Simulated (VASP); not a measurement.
# SnGe5 (P3m1) in VASP: single point with PBE

Aim: the single point of SnGe5 with PBE.

Everything below comes from runs of VASP 6.6.1. Logs are shortened: lines on timing, memory, paths and dates and some standing lists are left out, and cuts for length are marked.

**1. The cell of the first run**

It takes space group P3m1 (No. 156, trigonal). Conventional cell: a = 4.139 Å, b = 4.139 Å, c = 10.073 Å, α = 90.00°, β = 90.00°, γ = 120.00°. Ge (site symmetry 3m) has 3 Ge at 2.51 Å and 1 Sn at 2.65 Å within 3.3 Å. Ge (site symmetry 3m) has 4 Ge at 2.46 to 2.51 Å within 3.3 Å. Ge (site symmetry 3m) has 1 Ge at 2.45 Å and 3 Sn at 2.58 Å within 3.2 Å. Within 3.3 Å of Ge (site symmetry 3m) lie 4 Ge at 2.46 to 2.51 Å. Ge (site symmetry 3m) has 4 Ge at 2.45 to 2.51 Å within 3.2 Å. Within 3.4 Å of Sn (site symmetry 3m) lie 4 Ge at 2.58 to 2.65 Å.

**2. Single point, PBE**

File INCAR:

```
PREC = Accurate ; ENCUT = 520
EDIFF = 1E-6 ; ISMEAR = -1
SIGMA = 0.02 ; LREAL = F
LASPH = T ; NELM = 100
ALGO = Normal ; ISIF = 2
LWAVE = F ; LCHARG = F
GGA = PE ; NBANDS = 51
```

File KPOINTS:

```
regular mesh
0
Gamma
  12 12 4
```

File POSCAR:

```
SnGe5
1.0
    4.1392548904      0.0000000000      0.0000000000
   -2.0696274452      3.5846998878      0.0000000000
    0.0000000000      0.0000000000     10.0727189928
Ge Sn
5 1
Direct
    0.0000000000      0.0000000000     -0.0136609198
    0.6666666667      0.3333333333      0.6660040336
    0.3333333333      0.6666666667      0.3471035193
    0.6666666667      0.3333333333      0.9105677718
    0.3333333333      0.6666666667      0.5905532683
    0.0000000000      0.0000000000      0.2494323267
```

Potentials or basis: VASP PAW PBE potentials, release 64 (Ge_d, Sn_d).

Started as:

```
> cat potpaw_PBE.64/Ge_d/POTCAR potpaw_PBE.64/Sn_d/POTCAR > POTCAR
> mpirun -np 1 vasp_std > vasp.out
```

OUTCAR:

```text
PREC = Accurate
   ENCUT = 520
   EDIFF = 1E-6
   ISMEAR = -1
   LREAL = F
   LASPH = T
   NELM = 100
   ISIF = 2
   GGA = PE

 ion  position               nearest neighbor table
   1  0.000  0.000  0.986-   4 2.51   4 2.51   4 2.51   6 2.65
   2  0.667  0.333  0.666-   4 2.46   5 2.51   5 2.51   5 2.51
   3  0.333  0.667  0.347-   5 2.45   6 2.58   6 2.58   6 2.58
   4  0.667  0.333  0.911-   2 2.46   1 2.51   1 2.51   1 2.51
   5  0.333  0.667  0.591-   3 2.45   2 2.51   2 2.51   2 2.51
   6  0.000  0.000  0.249-   3 2.58   3 2.58   3 2.58   1 2.65

  LATTYP: Found a hexagonal cell.
 ALAT       =     4.1392548904
 C/A-ratio  =     2.4334618813

  Lattice vectors:

 A1 = (   4.1392548904,   0.0000000000,   0.0000000000)
 A2 = (  -2.0696274452,   3.5846998878,   0.0000000000)
 A3 = (   0.0000000000,   0.0000000000,  10.0727189928)

Analysis of symmetry for initial positions (statically):
=====================================================================
 Subroutine PRICEL returns:
 Original cell was already a primitive cell.

 Routine SETGRP: Setting up the symmetry group for a
 hexagonal supercell.

 Subroutine GETGRP returns: Found  6 space group operations
 (whereof  6 operations were pure point group operations)
 out of a pool of 24 trial point group operations.

The static configuration has the point symmetry C_3v.

Analysis of symmetry for dynamics (positions and initial velocities):
=====================================================================
 Subroutine PRICEL returns:
 Original cell was already a primitive cell.

 Routine SETGRP: Setting up the symmetry group for a
 hexagonal supercell.

 Subroutine GETGRP returns: Found  6 space group operations
 (whereof  6 operations were pure point group operations)
 out of a pool of 24 trial point group operations.

The dynamic configuration has the point symmetry C_3v.

 Subroutine INISYM returns: Found  6 space group operations
 (whereof  6 operations are pure point group operations),
 and found     1 'primitive' translations

----------------------------------------------------------------------------------------

                                     Primitive cell

  volume of cell :     149.4589

  direct lattice vectors                    reciprocal lattice vectors
     4.139254890  0.000000000  0.000000000     0.241589375  0.139481690  0.000000000
    -2.069627445  3.584699888  0.000000000     0.000000000  0.278963381  0.000000000
     0.000000000  0.000000000 10.072718993     0.000000000  0.000000000  0.099278060

  length of vectors
     4.139254890  4.139254890 10.072718993     0.278963381  0.278963381  0.099278060

  position of ions in fractional coordinates (direct lattice)
     0.000000000  0.000000000  0.986339080
     0.666666667  0.333333333  0.666004034
     0.333333333  0.666666667  0.347103519
     0.666666667  0.333333333  0.910567772
     0.333333333  0.666666667  0.590553268
     0.000000000  0.000000000  0.249432327

  ion indices of the primitive-cell ions
   primitive index   ion index
                 1           1
                 2           2
                 3           3
                 4           4
                 5           5
                 6           6

----------------------------------------------------------------------------------------

 KPOINTS: regular mesh

Automatic generation of k-mesh.
 Grid dimensions read from file:
 generate k-points for:   12   12    4

 Generating k-lattice:

  Cartesian coordinates                     Fractional coordinates (reciprocal lattice)
     0.020132448  0.011623474  0.000000000     0.083333333 -0.000000000  0.000000000
     0.000000000  0.023246948  0.000000000     0.000000000  0.083333333  0.000000000
     0.000000000  0.000000000  0.024819515     0.000000000  0.000000000  0.250000000

  Length of vectors
     0.023246948  0.023246948  0.024819515

  Shift w.r.t. Gamma in fractional coordinates (k-lattice)
     0.000000000  0.000000000  0.000000000

 Subroutine IBZKPT returns following result:
 ===========================================

 Found     69 irreducible k-points:

 Following reciprocal coordinates:
            Coordinates               Weight
  0.000000  0.000000  0.000000      1.000000
  0.083333 -0.000000  0.000000      6.000000
  0.166667 -0.000000  0.000000      6.000000
  0.250000  0.000000  0.000000      6.000000
  0.333333  0.000000  0.000000      6.000000
  0.416667 -0.000000  0.000000      6.000000
[... 16 lines left out ...]
  0.166667 -0.000000  0.250000      6.000000
  0.000000  0.166667  0.250000      6.000000
 [... further k-points ...]
   k-points           NKPTS =     69   k-points in BZ     NKDIM =     69   number of bands    NBANDS=     51
   number of dos      NEDOS =    301   number of ions     NIONS =      6
   total plane-waves  NPLWV =  81920
   dimension x,y,z NGX =    32 NGY =   32 NGZ =   80
   dimension x,y,z NGXF=    64 NGYF=   64 NGZF=  160
   ions per type =               5   1
   NGX,Y,Z   is equivalent  to a cutoff of  12.85, 12.85, 13.20 a.u.
   NGXF,Y,Z  is equivalent  to a cutoff of  25.70, 25.70, 26.41 a.u.
 SYSTEM =  unknown system
   PREC   = accura    normal or accurate (medium, high low for compatibility)
   ISTART =      0    job   : 0-new  1-cont  2-samecut
   ICHARG =      2    charge: 1-file 2-atom 10-const
   ISPIN  =      1    spin polarized calculation?
   LNONCOLLINEAR =      F non collinear calculations
   LSORBIT =      F    spin-orbit coupling
   LASPH  =      T    aspherical Exc in radial PAW
   ENCUT  =  520.0 eV  38.22 Ry    6.18 a.u.   7.70  7.70 18.73*2*pi/ulx,y,z
   NELM   =    100;   NELMIN=  2; NELMDL= -5     # of ELM steps
   EDIFF  = 0.1E-05   stopping-criterion for ELM
   LREAL  =      F    real-space projection
   EDIFFG = 0.1E-04   stopping-criterion for IOM
   NSW    =      0    number of steps for IOM
   IBRION =     -1    ionic relax: 0-MD 1-quasi-New 2-CG
   NFREE  =      0    steps in history (QN), initial steepest desc. (CG)
   ISIF   =      2    stress and relaxation
   ISYM   =      2    0-nonsym 1-usesym 2-fastsym
   POTIM  = 0.5000    time-step for ionic-motion
   TEBEG  =    0.0;   TEEND  =   0.0 temperature during run
   PSTRESS=    0.0 pullay stress
   NELECT =      84.0000    total number of electrons
   NUPDOWN=      -1.0000    fix difference up-down
   EMIN   =  10.00;   EMAX   =-10.00  energy-range for DOS
   EFERMI =   0.00;   METHOD = LEGACY
   ISMEAR =    -1;   SIGMA  =   0.02  broadening in eV -4-tet -1-fermi 0-gaus
   EFERMI_NEDOS =   21; number of points for ismear=-14 and -15
   IALGO  =     38    algorithm
   IMIX   =      4    mixing-type and parameters
     AMIX     =   0.40;   BMIX     =  1.00
     AMIX_MAG =   1.60;   BMIX_MAG =  1.00
  volume/ion in A,a.u.               =      24.91       168.10
  Fermi-wavevector in a.u.,A,eV,Ry     =   1.351017  2.553051 24.833979  1.825246
  Thomas-Fermi vector in A             =   2.478473
   LORBIT       =      0    0 simple, 1 ext, 2 COOP (PROOUT), +10 PAW based schemes
   GGA     = PE    functional components
   LHFCALC =     F    Hartree Fock is set to
   AEXX    =    0.0000 exact exchange contribution
   IVDW    =     0    specifies the selected vdW correction
   LEPSILON=     F    determine dielectric tensor
   LRPA    =     F    only Hartree local field effects (RPA)
 non-spin polarized calculation
  energy-cutoff  :      520.00
  volume of cell :      149.46
 maximum number of plane-waves:      4063
 NGX is ok and might be reduce to    32
   NGX = 15   NGY = 15   NGZ = 37

 number of electron      84.0000022 magnetization

 Free energy of the ion-electron system (eV)
  ---------------------------------------------------
  ext. energy  EPLUGINS =         0.00000000
  ---------------------------------------------------
  free energy    TOTEN  =       -26.16003738 eV

  energy without entropy =      -26.15934940  energy(sigma->0) =      -26.15969339

 E-fermi :   5.0484     XC(G=0):  -9.6344

 val. band max:        5.0459767877   @ k =   0.0000   0.0000   0.2500
 cond. band min:       5.0626311400   @ k =   0.0000   0.0000   0.0000
 fundamental gap:      0.0166543523
 Fermi energy:         5.0483848854

 k-point     1 :       0.0000    0.0000    0.0000
  band No.  band energies     occupation
      1     -19.8826      2.00000
      2     -19.8826      2.00000
      3     -19.8737      2.00000
      4     -19.8694      2.00000
      5     -19.8694      2.00000
      6     -19.8299      2.00000
[... 43 lines left out ...]
     50       8.4473      0.00000
     51       8.8912      0.00000

 k-point     2 :       0.0833   -0.0000    0.0000
  band No.  band energies     occupation
      1     -19.8882      2.00000
      2     -19.8850      2.00000
      3     -19.8738      2.00000
      4     -19.8713      2.00000
      5     -19.8683      2.00000
      6     -19.8272      2.00000
[... 43 lines left out ...]
     50       8.5695      0.00000
     51       8.8692      0.00000

 k-point     3 :       0.1667   -0.0000    0.0000
  band No.  band energies     occupation
      1     -19.8966      2.00000
      2     -19.8901      2.00000
      3     -19.8762      2.00000
      4     -19.8761      2.00000
      5     -19.8674      2.00000
      6     -19.8200      2.00000
[... 43 lines left out ...]
     50       9.0260      0.00000
     51       9.1824      0.00000
[... 1027 lines left out ...]
 k-point    23 :       0.1667   -0.0000    0.2500
  band No.  band energies     occupation
      1     -19.8966      2.00000
      2     -19.8901      2.00000
      3     -19.8762      2.00000
      4     -19.8761      2.00000
      5     -19.8673      2.00000
      6     -19.8200      2.00000
[... 43 lines left out ...]
     50       9.0123      0.00000
     51       9.1768      0.00000

 k-point    24 :       0.0000    0.1667    0.2500
  band No.  band energies     occupation
      1     -19.8966      2.00000
      2     -19.8901      2.00000
      3     -19.8762      2.00000
      4     -19.8761      2.00000
      5     -19.8674      2.00000
      6     -19.8200      2.00000
[... 43 lines left out ...]
     50       9.0943      0.00000
     51       9.3008      0.00000

 [... further k-points ...]

------------------------ aborting loop because EDIFF is reached ----------------------------------------

  FORCE on cell =-STRESS in cart. coord.  units (eV):
  Direction    XX          YY          ZZ          XY          YZ          ZX
  --------------------------------------------------------------------------------------
  -------------------------------------------------------------------------------------
  Total        1.9865675      1.9865675      2.6947161      0.0000000      0.0000000      0.0000000
  in kB       21.2957143     21.2957143     28.8869651      0.0000000      0.0000000      0.0000000
  external PRESSURE =      23.8261312 kB  Pullay stress =       0.0000000 kB

 VOLUME and BASIS-vectors are now :
 -----------------------------------------------------------------------------
  energy-cutoff  :      520.00
  volume of cell :      149.46
      direct lattice vectors                 reciprocal lattice vectors
     4.139254890  0.000000000  0.000000000     0.241589375  0.139481690  0.000000000
    -2.069627445  3.584699888  0.000000000     0.000000000  0.278963381  0.000000000
     0.000000000  0.000000000 10.072718993     0.000000000  0.000000000  0.099278060

 POSITION                                       TOTAL-FORCE (eV/Angst)
 -----------------------------------------------------------------------------------
      0.00000      0.00000      9.93512        -0.000000     -0.000000      0.091190
      2.06963      1.19490      6.70847         0.000000     -0.000000      0.027409
     -0.00000      2.38980      3.49628        -0.000000      0.000000     -0.014637
      2.06963      1.19490      9.17189        -0.000000     -0.000000     -0.027569
     -0.00000      2.38980      5.94848         0.000000     -0.000000     -0.048054
      0.00000      0.00000      2.51246         0.000000      0.000000     -0.028339
 -----------------------------------------------------------------------------------
    total drift:                               -0.000000     -0.000000     -0.001705

  FREE ENERGIE OF THE ION-ELECTRON SYSTEM (eV)
  ---------------------------------------------------
  free  energy   TOTEN  =       -26.1600373800 eV

  energy  without entropy=      -26.1593493970  energy(sigma->0) =      -26.15969339
```

It took 4.9 min on 1 thread of AMD EPYC 9R45 (Zen 5), shared host; peak memory 0.5 GiB.

Results:

```yaml
Free_energy: -26.1600 eV
Pressure: 2.4 GPa
Largest_force: 0.091 eV/Å
Band_gap_on_the_k_mesh: zero (bands 42 and 43 overlap by 0.16 eV)
```

Forces on the atoms (eV/Å):
```
Ge   0.000  0.000  0.091
Ge   0.000  0.000  0.027
Ge   0.000  0.000 -0.015
Ge   0.000  0.000 -0.028
Ge   0.000  0.000 -0.048
Sn   0.000  0.000 -0.028
```

Levels at points of the mesh, in eV from the Fermi level:
```csv
k point,band 38,band 39,band 40,band 41,band 42,band 43,band 44,band 45,band 46,band 47
"(0.00, 0.00, 0.00)",-1.04,-1.04,-0.76,-0.40,0.01,0.12,0.12,0.94,2.39,2.39
"(0.50, 0.00, 0.00)",-3.04,-2.97,-2.83,-2.08,-1.61,0.58,0.77,1.22,1.81,3.45
"(0.00, 0.00, 0.50)",-1.54,-0.81,-0.81,-0.36,-0.15,-0.15,0.17,1.49,2.92,2.92
"(0.50, 0.00, 0.50)",-3.51,-2.91,-2.49,-1.34,-1.27,-0.01,0.70,1.27,2.51,2.64
```

Caveat: semilocal functionals underestimate gaps, and a narrow one can read as zero; spin-orbit coupling is left out, which moves the levels of the heavy elements.
